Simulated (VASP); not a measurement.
# WI6 (P1) in VASP: single point with PBE

Aim: the single point of WI6 with PBE.

All numbers are computed with VASP 6.6.1; they aren't measurements. Logs are shortened: lines on timing, memory, paths and dates and some standing lists are left out, and cuts for length are marked.

## 1. The cell of the first run

The typed cell holds 7 atoms: a = 8.162 Å, b = 8.132 Å, c = 8.043 Å, α = 61.14°, β = 60.23°, γ = 59.53°.

## 2. Single point, PBE

Input file INCAR:

```
ALGO = Normal ; EDIFF = 1E-6
ENCUT = 520 ; GGA = PE
ISIF = 2 ; ISMEAR = 0
LASPH = T ; LCHARG = F
LREAL = F ; LWAVE = F
NBANDS = 37 ; NELM = 100
PREC = Accurate ; SIGMA = 0.2
```

Input file KPOINTS:

```
k-points
0
Gamma
  4 4 4
```

Input file POSCAR:

```
WI6
1.0
   -0.0163835299      5.7259776912      5.8161952449
    5.6575245252     -0.0389473972      5.8416122026
    5.6428860503      5.7319364671     -0.0219252935
W I
1 6
Direct
    0.0001017640      0.0001141593      0.0000238894
    0.7536195421      0.2287825088      0.2501011687
    0.2461672552      0.7709011953      0.7501048665
    0.2421074411      0.7694043652      0.2293611340
    0.7581150834      0.2306550243      0.7702677216
    0.2188176999      0.2448685441      0.7731024377
    0.7810712142      0.7552742030      0.2270387820
```

Potentials or basis: VASP PAW PBE potentials, release 64 (W_sv, I).

Command:

```sh
$ cat potpaw_PBE.64/W_sv/POTCAR potpaw_PBE.64/I/POTCAR > POTCAR
$ mpirun -np 1 vasp_std > vasp.out
```

OUTCAR:

```text
EDIFF = 1E-6
   ENCUT = 520
   GGA = PE
   ISIF = 2
   ISMEAR = 0
   LASPH = T
   LREAL = F
   NELM = 100
   PREC = Accurate

 ion  position               nearest neighbor table
   1  0.000  0.000  0.000-   6 2.71   4 2.71   2 2.71   7 2.71   5 2.71   3 2.71
   2  0.754  0.229  0.250-   1 2.71
   3  0.246  0.771  0.750-   1 2.71
   4  0.242  0.769  0.229-   1 2.71
   5  0.758  0.231  0.770-   1 2.71
   6  0.219  0.245  0.773-   1 2.71
   7  0.781  0.755  0.227-   1 2.71

  Warning from LATTYP: Got some problem with cell dimensions!
  Tried to take original basis but could not verify dimensions!
  LATTYP: Found a triclinic cell.
 ALAT       =     8.0434904959
 B/A-ratio  =     1.4293546922
 C/A-ratio  =     1.0108631684
 COS(alpha) =     0.0018114465
 COS(beta)  =     0.4907721022
 COS(gamma) =     0.7107276704

  Lattice vectors:

 A1 = (  -5.6428860503,  -5.7319364671,   0.0219252935)
 A2 = (   0.0310220048, -11.4968615555,   0.0473422512)
 A3 = (  -5.6592695802,  -0.0059587759,   5.8381205384)

Analysis of symmetry for initial positions (statically):
=====================================================================
 Subroutine PRICEL returns:
 Original cell was already a primitive cell.

 Routine SETGRP: Setting up the symmetry group for a
 triclinic supercell.

 Subroutine GETGRP returns: Found  1 space group operations
 (whereof  1 operations were pure point group operations)
 out of a pool of  2 trial point group operations.

The static configuration has the point symmetry C_1 .

Analysis of symmetry for dynamics (positions and initial velocities):
=====================================================================
 Subroutine PRICEL returns:
 Original cell was already a primitive cell.

 Routine SETGRP: Setting up the symmetry group for a
 triclinic supercell.

 Subroutine GETGRP returns: Found  1 space group operations
 (whereof  1 operations were pure point group operations)
 out of a pool of  2 trial point group operations.

The dynamic configuration has the point symmetry C_1 .

 Subroutine INISYM returns: Found  1 space group operations
 (whereof  1 operations are pure point group operations),
 and found     1 'primitive' translations

----------------------------------------------------------------------------------------

                                     Primitive cell

  volume of cell :     379.8966

  direct lattice vectors                    reciprocal lattice vectors
    -0.016383530  5.725977691  5.816195245    -0.088136877  0.087096327  0.085940097
     5.657524525 -0.038947397  5.841612203     0.088086098 -0.086391327  0.085299401
     5.642886050  5.731936467 -0.021925294     0.088643780  0.086868314 -0.085271162

  length of vectors
     8.161814508  8.132252688  8.043490496     0.150796483  0.149995366  0.150582186

  position of ions in fractional coordinates (direct lattice)
     0.000101764  0.000114159  0.000023889
     0.753619542  0.228782509  0.250101169
     0.246167255  0.770901195  0.750104867
     0.242107441  0.769404365  0.229361134
     0.758115083  0.230655024  0.770267722
     0.218817700  0.244868544  0.773102438
     0.781071214  0.755274203  0.227038782

  ion indices of the primitive-cell ions
   primitive index   ion index
                 1           1
                 2           2
                 3           3
                 4           4
                 5           5
                 6           6
                 7           7

----------------------------------------------------------------------------------------

 KPOINTS: k-points

Automatic generation of k-mesh.
 Grid dimensions read from file:
 generate k-points for:    4    4    4

 Generating k-lattice:

  Cartesian coordinates                     Fractional coordinates (reciprocal lattice)
    -0.022034219  0.021774082  0.021485024     0.250000000  0.000000000 -0.000000000
     0.022021524 -0.021597832  0.021324850    -0.000000000  0.250000000 -0.000000000
     0.022160945  0.021717078 -0.021317791     0.000000000  0.000000000  0.250000000

  Length of vectors
     0.037699121  0.037498842  0.037645547

  Shift w.r.t. Gamma in fractional coordinates (k-lattice)
     0.000000000  0.000000000  0.000000000

 Subroutine IBZKPT returns following result:
 ===========================================

 Found     36 irreducible k-points:

 Following reciprocal coordinates:
            Coordinates               Weight
  0.000000  0.000000  0.000000      1.000000
  0.250000  0.000000  0.000000      2.000000
  0.500000  0.000000  0.000000      1.000000
  0.000000  0.250000 -0.000000      2.000000
  0.250000  0.250000  0.000000      2.000000
  0.500000  0.250000  0.000000      2.000000
[... 16 lines left out ...]
 -0.000000 -0.250000  0.250000      2.000000
  0.250000 -0.250000  0.250000      2.000000
 [... further k-points ...]
   k-points           NKPTS =     36   k-points in BZ     NKDIM =     36   number of bands    NBANDS=     37
   number of dos      NEDOS =    301   number of ions     NIONS =      7
   total plane-waves  NPLWV = 230400
   dimension x,y,z NGX =    64 NGY =   60 NGZ =   60
   dimension x,y,z NGXF=   128 NGYF=  120 NGZF=  120
   ions per type =               1   6
   NGX,Y,Z   is equivalent  to a cutoff of  13.04, 12.27, 12.40 a.u.
   NGXF,Y,Z  is equivalent  to a cutoff of  26.07, 24.53, 24.80 a.u.
 SYSTEM =  unknown system
   PREC   = accura    normal or accurate (medium, high low for compatibility)
   ISTART =      0    job   : 0-new  1-cont  2-samecut
   ICHARG =      2    charge: 1-file 2-atom 10-const
   ISPIN  =      1    spin polarized calculation?
   LNONCOLLINEAR =      F non collinear calculations
   LSORBIT =      F    spin-orbit coupling
   LASPH  =      T    aspherical Exc in radial PAW
   ENCUT  =  520.0 eV  38.22 Ry    6.18 a.u.  15.18 15.12 14.96*2*pi/ulx,y,z
   NELM   =    100;   NELMIN=  2; NELMDL= -5     # of ELM steps
   EDIFF  = 0.1E-05   stopping-criterion for ELM
   LREAL  =      F    real-space projection
   EDIFFG = 0.1E-04   stopping-criterion for IOM
   NSW    =      0    number of steps for IOM
   IBRION =     -1    ionic relax: 0-MD 1-quasi-New 2-CG
   NFREE  =      0    steps in history (QN), initial steepest desc. (CG)
   ISIF   =      2    stress and relaxation
   ISYM   =      2    0-nonsym 1-usesym 2-fastsym
   POTIM  = 0.5000    time-step for ionic-motion
   TEBEG  =    0.0;   TEEND  =   0.0 temperature during run
   PSTRESS=    0.0 pullay stress
   NELECT =      56.0000    total number of electrons
   NUPDOWN=      -1.0000    fix difference up-down
   EMIN   =  10.00;   EMAX   =-10.00  energy-range for DOS
   EFERMI =   0.00;   METHOD = LEGACY
   ISMEAR =     0;   SIGMA  =   0.20  broadening in eV -4-tet -1-fermi 0-gaus
   EFERMI_NEDOS =   21; number of points for ismear=-14 and -15
   IALGO  =     38    algorithm
   IMIX   =      4    mixing-type and parameters
     AMIX     =   0.40;   BMIX     =  1.00
     AMIX_MAG =   1.60;   BMIX_MAG =  1.00
  volume/ion in A,a.u.               =      54.27       366.24
  Fermi-wavevector in a.u.,A,eV,Ry     =   0.864800  1.634235 10.175514  0.747879
  Thomas-Fermi vector in A             =   1.982950
   LORBIT       =      0    0 simple, 1 ext, 2 COOP (PROOUT), +10 PAW based schemes
   GGA     = PE    functional components
   LHFCALC =     F    Hartree Fock is set to
   AEXX    =    0.0000 exact exchange contribution
   IVDW    =     0    specifies the selected vdW correction
   LEPSILON=     F    determine dielectric tensor
   LRPA    =     F    only Hartree local field effects (RPA)
 non-spin polarized calculation
 Gauss-broadening in eV      SIGMA  =   0.20
  energy-cutoff  :      520.00
  volume of cell :      379.90
 maximum number of plane-waves:     10258
 NGX is ok and might be reduce to    64
   NGX = 31   NGY = 31   NGZ = 29

 number of electron      56.0000001 magnetization

 Free energy of the ion-electron system (eV)
  ---------------------------------------------------
  ext. energy  EPLUGINS =         0.00000000
  ---------------------------------------------------
  free energy    TOTEN  =       -22.18043834 eV

  energy without entropy =      -22.11684450  energy(sigma->0) =      -22.14864142

 E-fermi :   0.5253     XC(G=0):  -6.7124

 val. band max:        0.4565098146   @ k =   0.2500   0.2500   0.0000
 cond. band min:       0.6064097887   @ k =   0.5000   0.5000   0.0000
 fundamental gap:      0.1498999741
 Fermi energy:         0.5253270115

 k-point     1 :       0.0000    0.0000    0.0000
  band No.  band energies     occupation
      1     -75.0419      2.00000
      2     -39.1169      2.00000
      3     -39.1120      2.00000
      4     -39.1078      2.00000
      5     -12.0289      2.00000
      6     -11.2385      2.00000
[... 29 lines left out ...]
     36       5.4705      0.00000
     37       6.5845      0.00000

 k-point     2 :       0.2500    0.0000    0.0000
  band No.  band energies     occupation
      1     -75.0419      2.00000
      2     -39.1169      2.00000
      3     -39.1120      2.00000
      4     -39.1078      2.00000
      5     -11.9863      2.00000
      6     -11.2929      2.00000
[... 29 lines left out ...]
     36       5.7918      0.00000
     37       6.5575      0.00000

 k-point     3 :       0.5000    0.0000    0.0000
  band No.  band energies     occupation
      1     -75.0419      2.00000
      2     -39.1169      2.00000
      3     -39.1120      2.00000
      4     -39.1078      2.00000
      5     -11.9350      2.00000
      6     -11.3628      2.00000
[... 29 lines left out ...]
     36       6.4669      0.00000
     37       6.5310      0.00000
[... 761 lines left out ...]
 k-point    23 :      -0.0000   -0.2500    0.2500
  band No.  band energies     occupation
      1     -75.0419      2.00000
      2     -39.1169      2.00000
      3     -39.1120      2.00000
      4     -39.1078      2.00000
      5     -11.9408      2.00000
      6     -11.3293      2.00000
[... 29 lines left out ...]
     36       6.3024      0.00000
     37       6.9343      0.00000

 k-point    24 :       0.2500   -0.2500    0.2500
  band No.  band energies     occupation
      1     -75.0419      2.00000
      2     -39.1169      2.00000
      3     -39.1120      2.00000
      4     -39.1078      2.00000
      5     -11.9239      2.00000
      6     -11.3382      2.00000
[... 29 lines left out ...]
     36       6.5704      0.00000
     37       6.9788      0.00000

 [... further k-points ...]

------------------------ aborting loop because EDIFF is reached ----------------------------------------

  FORCE on cell =-STRESS in cart. coord.  units (eV):
  Direction    XX          YY          ZZ          XY          YZ          ZX
  --------------------------------------------------------------------------------------
  -------------------------------------------------------------------------------------
  Total       -0.0083380      0.0150331     -0.0241320      0.0244855      0.0318817     -0.0044560
  in kB       -0.0351646      0.0634006     -0.1017743      0.1032653      0.1344578     -0.0187926
  external PRESSURE =      -0.0245127 kB  Pullay stress =       0.0000000 kB

 VOLUME and BASIS-vectors are now :
 -----------------------------------------------------------------------------
  energy-cutoff  :      520.00
  volume of cell :      379.90
      direct lattice vectors                 reciprocal lattice vectors
    -0.016383530  5.725977691  5.816195245    -0.088136877  0.087096327  0.085940097
     5.657524525 -0.038947397  5.841612203     0.088086098 -0.086391327  0.085299401
     5.642886050  5.731936467 -0.021925294     0.088643780  0.086868314 -0.085271162

 POSITION                                       TOTAL-FORCE (eV/Angst)
 -----------------------------------------------------------------------------------
      0.00078      0.00072      0.00126        -0.006049     -0.006976     -0.007074
      2.69329      5.73986      5.71417         0.001262     -0.000166     -0.005922
      8.59012      5.67908      5.91862         0.006603     -0.001567      0.007752
      5.64322      2.67102      5.89768        -0.001383      0.006092      0.006416
      5.63905      8.74709      5.73985         0.000989      0.004344     -0.006028
      5.74429      5.67478      2.68616         0.009026     -0.002815      0.001375
      5.54134      5.74435      8.94990        -0.010448      0.001089      0.003480
 -----------------------------------------------------------------------------------
    total drift:                               -0.000010      0.000001     -0.000034

  FREE ENERGIE OF THE ION-ELECTRON SYSTEM (eV)
  ---------------------------------------------------
  free  energy   TOTEN  =       -22.1804383397 eV

  energy  without entropy=      -22.1168445015  energy(sigma->0) =      -22.14864142
```

Wall time 8.9 min (1 thread of Intel Xeon Platinum 8488C (Sapphire Rapids), shared host); peak memory 0.77 GiB.

What came out:

* Free energy: -22.1804 eV
* Pressure: 0.0 GPa
* Largest force: 0.012 eV/Å
* Band gap on the k mesh: 0.15 eV

Forces on the atoms (eV/Å):
```
W   -0.006 -0.007 -0.007
I    0.001  0.000 -0.006
I    0.007 -0.002  0.008
I   -0.001  0.006  0.006
I    0.001  0.004 -0.006
I    0.009 -0.003  0.001
I   -0.010  0.001  0.003
```

Levels at points of the mesh, in eV from the valence-band top:
```csv
k point,band 26,band 27,band 28,band 29,band 30,band 31
"(0.00, 0.00, 0.00)",-0.07,-0.04,0.00,0.17,0.19,0.21
"(0.50, 0.00, 0.00)",-0.46,-0.46,-0.33,0.36,0.47,0.48
"(0.00, 0.50, 0.00)",-0.47,-0.46,-0.30,0.36,0.45,0.48
"(0.50, 0.50, 0.00)",-0.63,-0.59,0.00,0.15,0.72,0.74
"(0.00, 0.00, 0.50)",-0.48,-0.48,-0.32,0.36,0.46,0.48
"(0.50, 0.00, 0.50)",-0.65,-0.62,-0.05,0.17,0.72,0.77
"(0.00, 0.50, 0.50)",-0.68,-0.64,-0.07,0.18,0.74,0.77
"(0.50, 0.50, 0.50)",-0.49,-0.49,-0.34,0.36,0.47,0.49
```

Caveat: spin-orbit coupling is left out, which moves the levels of the heavy elements.
